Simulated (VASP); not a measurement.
# MgS (R3m) in VASP: notebook

The runs below take MgS through single point, relaxation of the atoms, with PBEsol.

Everything below comes from runs of VASP 6.6.1. Logs are shortened: lines on timing, memory, paths and dates and some standing lists are left out, and cuts for length are marked.

## 1. The cell of the first run

The structure is trigonal, space group R3m (No. 160). Conventional cell: a = 4.008 Å, b = 4.008 Å, c = 9.691 Å, α = 90.00°, β = 90.00°, γ = 120.00°. Mg (site symmetry 3m) has 4 S at 2.44 to 2.45 Å within 3.2 Å. Within 3.2 Å of S (site symmetry 3m) lie 4 Mg at 2.44 to 2.45 Å.

## 2. Single point, PBEsol

INCAR

```
  PREC = Accurate
  ENCUT = 600
  EDIFF = 1E-6
  ISMEAR = 0
  SIGMA = 0.01
  LREAL = F
  LASPH = T
  NELM = 120
  ALGO = Normal
  ISIF = 2
  LWAVE = F
  LCHARG = F
  GGA = PS
  NBANDS = 11
  GGA_COMPAT = F
```

KPOINTS

```
Automatic mesh
0
Gamma
  6 6 6
```

POSCAR

```
MgS
1.0
   -0.0244238373      2.8096564399      2.8096564399
    2.8096564399     -0.0244238373      2.8096564399
    2.8096564399      2.8096564399     -0.0244238373
Mg S
1 1
Direct
   -0.0008553674     -0.0008553674     -0.0008553674
    0.2508553674      0.2508553674      0.2508553674
```

Potentials or basis: VASP PAW PBE potentials, release 64 (Mg, S).

On the command line:

```sh
> cat potpaw_PBE.64/Mg/POTCAR potpaw_PBE.64/S/POTCAR > POTCAR
> mpirun -np 1 vasp_std > vasp.out
```

OUTCAR:

```text
PREC = Accurate
   ENCUT = 600
   EDIFF = 1E-6
   ISMEAR = 0
   LREAL = F
   LASPH = T
   NELM = 120
   ISIF = 2
   GGA = PS

 ion  position               nearest neighbor table
   1  0.999  0.999  0.999-   2 2.44   2 2.45   2 2.45   2 2.45
   2  0.251  0.251  0.251-   1 2.44   1 2.45   1 2.45   1 2.45

  LATTYP: Found a trigonal (rhomboedric) cell.
 ALAT       =     3.9735293058
 COS(alpha) =     0.4912886180

  Lattice vectors:

 A1 = (  -0.0244238373,   2.8096564399,   2.8096564399)
 A2 = (   2.8096564399,  -0.0244238373,   2.8096564399)
 A3 = (   2.8096564399,   2.8096564399,  -0.0244238373)

Analysis of symmetry for initial positions (statically):
=====================================================================
 Subroutine PRICEL returns:
 Original cell was already a primitive cell.

 Routine SETGRP: Setting up the symmetry group for a
 trigonal (rhombohedral) supercell.

 Subroutine GETGRP returns: Found  6 space group operations
 (whereof  6 operations were pure point group operations)
 out of a pool of 12 trial point group operations.

The static configuration has the point symmetry C_3v.

Analysis of symmetry for dynamics (positions and initial velocities):
=====================================================================
 Subroutine PRICEL returns:
 Original cell was already a primitive cell.

 Routine SETGRP: Setting up the symmetry group for a
 trigonal (rhombohedral) supercell.

 Subroutine GETGRP returns: Found  6 space group operations
 (whereof  6 operations were pure point group operations)
 out of a pool of 12 trial point group operations.

The dynamic configuration has the point symmetry C_3v.

 Subroutine INISYM returns: Found  6 space group operations
 (whereof  6 operations are pure point group operations),
 and found     1 'primitive' translations

----------------------------------------------------------------------------------------

                                     Primitive cell

  volume of cell :      44.9382

  direct lattice vectors                    reciprocal lattice vectors
    -0.024423837  2.809656440  2.809656440    -0.175653919  0.177194237  0.177194237
     2.809656440 -0.024423837  2.809656440     0.177194237 -0.175653919  0.177194237
     2.809656440  2.809656440 -0.024423837     0.177194237  0.177194237 -0.175653919

  length of vectors
     3.973529306  3.973529306  3.973529306     0.306022703  0.306022703  0.306022703

  position of ions in fractional coordinates (direct lattice)
     0.999144633  0.999144633  0.999144633
     0.250855367  0.250855367  0.250855367

  ion indices of the primitive-cell ions
   primitive index   ion index
                 1           1
                 2           2

----------------------------------------------------------------------------------------

 KPOINTS: Automatic mesh

Automatic generation of k-mesh.
 Grid dimensions read from file:
 generate k-points for:    6    6    6

 Generating k-lattice:

  Cartesian coordinates                     Fractional coordinates (reciprocal lattice)
    -0.029275653  0.029532373  0.029532373     0.166666667  0.000000000  0.000000000
     0.029532373 -0.029275653  0.029532373     0.000000000  0.166666667  0.000000000
     0.029532373  0.029532373 -0.029275653     0.000000000  0.000000000  0.166666667

  Length of vectors
     0.051003784  0.051003784  0.051003784

  Shift w.r.t. Gamma in fractional coordinates (k-lattice)
     0.000000000  0.000000000  0.000000000

 Subroutine IBZKPT returns following result:
 ===========================================

 Found     32 irreducible k-points:

 Following reciprocal coordinates:
            Coordinates               Weight
  0.000000  0.000000  0.000000      1.000000
  0.166667  0.000000  0.000000      6.000000
  0.333333  0.000000  0.000000      6.000000
  0.500000  0.000000  0.000000      3.000000
  0.166667  0.166667  0.000000      6.000000
  0.333333  0.166667  0.000000     12.000000
[... 16 lines left out ...]
  0.500000  0.500000  0.166667      6.000000
 -0.333333  0.500000  0.166667     12.000000
 [... further k-points ...]
   k-points           NKPTS =     32   k-points in BZ     NKDIM =     32   number of bands    NBANDS=     11
   number of dos      NEDOS =    301   number of ions     NIONS =      2
   total plane-waves  NPLWV =  32768
   dimension x,y,z NGX =    32 NGY =   32 NGZ =   32
   dimension x,y,z NGXF=    64 NGYF=   64 NGZF=   64
   ions per type =               1   1
   NGX,Y,Z   is equivalent  to a cutoff of  13.39, 13.39, 13.39 a.u.
   NGXF,Y,Z  is equivalent  to a cutoff of  26.78, 26.78, 26.78 a.u.
 SYSTEM =  unknown system
   PREC   = accura    normal or accurate (medium, high low for compatibility)
   ISTART =      0    job   : 0-new  1-cont  2-samecut
   ICHARG =      2    charge: 1-file 2-atom 10-const
   ISPIN  =      1    spin polarized calculation?
   LNONCOLLINEAR =      F non collinear calculations
   LSORBIT =      F    spin-orbit coupling
   LASPH  =      T    aspherical Exc in radial PAW
   ENCUT  =  600.0 eV  44.10 Ry    6.64 a.u.   7.94  7.94  7.94*2*pi/ulx,y,z
   NELM   =    120;   NELMIN=  2; NELMDL= -5     # of ELM steps
   EDIFF  = 0.1E-05   stopping-criterion for ELM
   LREAL  =      F    real-space projection
   EDIFFG = 0.1E-04   stopping-criterion for IOM
   NSW    =      0    number of steps for IOM
   IBRION =     -1    ionic relax: 0-MD 1-quasi-New 2-CG
   NFREE  =      0    steps in history (QN), initial steepest desc. (CG)
   ISIF   =      2    stress and relaxation
   ISYM   =      2    0-nonsym 1-usesym 2-fastsym
   POTIM  = 0.5000    time-step for ionic-motion
   TEBEG  =    0.0;   TEEND  =   0.0 temperature during run
   PSTRESS=    0.0 pullay stress
   NELECT =       8.0000    total number of electrons
   NUPDOWN=      -1.0000    fix difference up-down
   EMIN   =  10.00;   EMAX   =-10.00  energy-range for DOS
   EFERMI =   0.00;   METHOD = LEGACY
   ISMEAR =     0;   SIGMA  =   0.01  broadening in eV -4-tet -1-fermi 0-gaus
   EFERMI_NEDOS =   21; number of points for ismear=-14 and -15
   IALGO  =     38    algorithm
   IMIX   =      4    mixing-type and parameters
     AMIX     =   0.40;   BMIX     =  1.00
     AMIX_MAG =   1.60;   BMIX_MAG =  1.00
  volume/ion in A,a.u.               =      22.47       151.63
  Fermi-wavevector in a.u.,A,eV,Ry     =   0.920943  1.740331 11.539599  0.848137
  Thomas-Fermi vector in A             =   2.046305
   LORBIT       =      0    0 simple, 1 ext, 2 COOP (PROOUT), +10 PAW based schemes
   GGA     = PS    functional components
   LHFCALC =     F    Hartree Fock is set to
   AEXX    =    0.0000 exact exchange contribution
   IVDW    =     0    specifies the selected vdW correction
   LEPSILON=     F    determine dielectric tensor
   LRPA    =     F    only Hartree local field effects (RPA)
 non-spin polarized calculation
 Gauss-broadening in eV      SIGMA  =   0.01
  energy-cutoff  :      600.00
  volume of cell :       44.94
 maximum number of plane-waves:      1512
   NGX = 15   NGY = 15   NGZ = 15

 number of electron       8.0000000 magnetization

 Free energy of the ion-electron system (eV)
  ---------------------------------------------------
  ext. energy  EPLUGINS =         0.00000000
  ---------------------------------------------------
  free energy    TOTEN  =        -8.91651334 eV

  energy without entropy =       -8.91651334  energy(sigma->0) =       -8.91651334

 E-fermi :   1.1883     XC(G=0):  -8.6141

 val. band max:        1.1143332816   @ k =   0.0000   0.0000   0.0000
 cond. band min:       4.4032307107   @ k =   0.0000   0.0000   0.0000
 fundamental gap:      3.2888974291
 Fermi energy:         1.1882787232

 k-point     1 :       0.0000    0.0000    0.0000
  band No.  band energies     occupation
      1     -10.2385      2.00000
      2       1.0377      2.00000
      3       1.0377      2.00000
      4       1.1143      2.00000
      5       4.4032      0.00000
      6       8.9018      0.00000
      7       8.9018      0.00000
      8       9.0793      0.00000
      9      11.8674      0.00000
     10      11.8674      0.00000
     11      14.6831      0.00000

 k-point     2 :       0.1667    0.0000    0.0000
  band No.  band energies     occupation
      1     -10.0833      2.00000
      2      -0.0568      2.00000
      3       0.9512      2.00000
      4       1.0125      2.00000
      5       5.4294      0.00000
      6       8.6735      0.00000
      7       9.1604      0.00000
      8       9.3027      0.00000
      9      11.2258      0.00000
     10      11.2894      0.00000
     11      13.6962      0.00000

 k-point     3 :       0.3333    0.0000    0.0000
  band No.  band energies     occupation
      1      -9.7354      2.00000
      2      -1.5409      2.00000
      3       0.7943      2.00000
      4       0.8428      2.00000
      5       6.1303      0.00000
      6       8.8878      0.00000
      7       8.9786      0.00000
      8       9.1299      0.00000
      9      12.1446      0.00000
     10      12.3056      0.00000
     11      13.0672      0.00000

 k-point     4 :       0.5000    0.0000    0.0000
  band No.  band energies     occupation
      1      -9.5368      2.00000
      2      -2.1629      2.00000
      3       0.7227      2.00000
      4       0.7653      2.00000
      5       6.1097      0.00000
      6       8.5944      0.00000
      7       8.6892      0.00000
      8       9.5268      0.00000
      9      13.8418      0.00000
     10      14.1473      0.00000
     11      14.3115      0.00000
[... 239 lines left out ...]
 k-point    22 :      -0.1667    0.3333    0.1667
  band No.  band energies     occupation
      1      -9.4961      2.00000
      2      -1.4415      2.00000
      3      -0.2943      2.00000
      4       0.3619      2.00000
      5       6.6213      0.00000
      6       8.1160      0.00000
      7       8.5228      0.00000
      8      10.8335      0.00000
      9      11.7237      0.00000
     10      14.4889      0.00000
     11      15.3350      0.00000

 k-point    23 :       0.5000    0.5000    0.1667
  band No.  band energies     occupation
      1      -9.3582      2.00000
      2      -1.6126      2.00000
      3      -0.3274      2.00000
      4       0.1223      2.00000
      5       5.4687      0.00000
      6       7.4071      0.00000
      7      10.4224      0.00000
      8      11.3548      0.00000
      9      12.8368      0.00000
     10      14.7160      0.00000
     11      15.6873      0.00000

 k-point    24 :      -0.3333    0.5000    0.1667
  band No.  band energies     occupation
      1      -9.2943      2.00000
      2      -1.5006      2.00000
      3      -0.5435      2.00000
      4      -0.2391      2.00000
      5       5.8869      0.00000
      6       7.8472      0.00000
      7      10.3337      0.00000
      8      10.4765      0.00000
      9      13.5474      0.00000
     10      14.8697      0.00000
     11      14.9605      0.00000

 [... further k-points ...]

------------------------ aborting loop because EDIFF is reached ----------------------------------------

  FORCE on cell =-STRESS in cart. coord.  units (eV):
  Direction    XX          YY          ZZ          XY          YZ          ZX
  --------------------------------------------------------------------------------------
  -------------------------------------------------------------------------------------
  Total        0.0505033      0.0505033      0.0505033      0.0680411      0.0680411      0.0680411
  in kB        1.8005874      1.8005874      1.8005874      2.4258625      2.4258625      2.4258625
  external PRESSURE =       1.8005874 kB  Pullay stress =       0.0000000 kB

 VOLUME and BASIS-vectors are now :
 -----------------------------------------------------------------------------
  energy-cutoff  :      600.00
  volume of cell :       44.94
      direct lattice vectors                 reciprocal lattice vectors
    -0.024423837  2.809656440  2.809656440    -0.175653919  0.177194237  0.177194237
     2.809656440 -0.024423837  2.809656440     0.177194237 -0.175653919  0.177194237
     2.809656440  2.809656440 -0.024423837     0.177194237  0.177194237 -0.175653919

 POSITION                                       TOTAL-FORCE (eV/Angst)
 -----------------------------------------------------------------------------------
      5.59010      5.59010      5.59010        -0.001134     -0.001134     -0.001134
      1.40351      1.40351      1.40351         0.001134      0.001134      0.001134
 -----------------------------------------------------------------------------------
    total drift:                                0.000024      0.000024      0.000024

  FREE ENERGIE OF THE ION-ELECTRON SYSTEM (eV)
  ---------------------------------------------------
  free  energy   TOTEN  =        -8.9165133375 eV

  energy  without entropy=       -8.9165133375  energy(sigma->0) =       -8.91651334
```

Run time: 16 s. Hardware: 1 thread of Intel Xeon (Emerald Rapids), shared host; peak memory 0.17 GiB.

Results:

* Free energy: -8.9165 eV
* Pressure: 0.2 GPa
* Band gap on the k mesh: 3.29 eV

Caveat: the PAW data sets were made with another functional, which shifts forces and pressure a little.

(Part 1 of 2 ends here.)
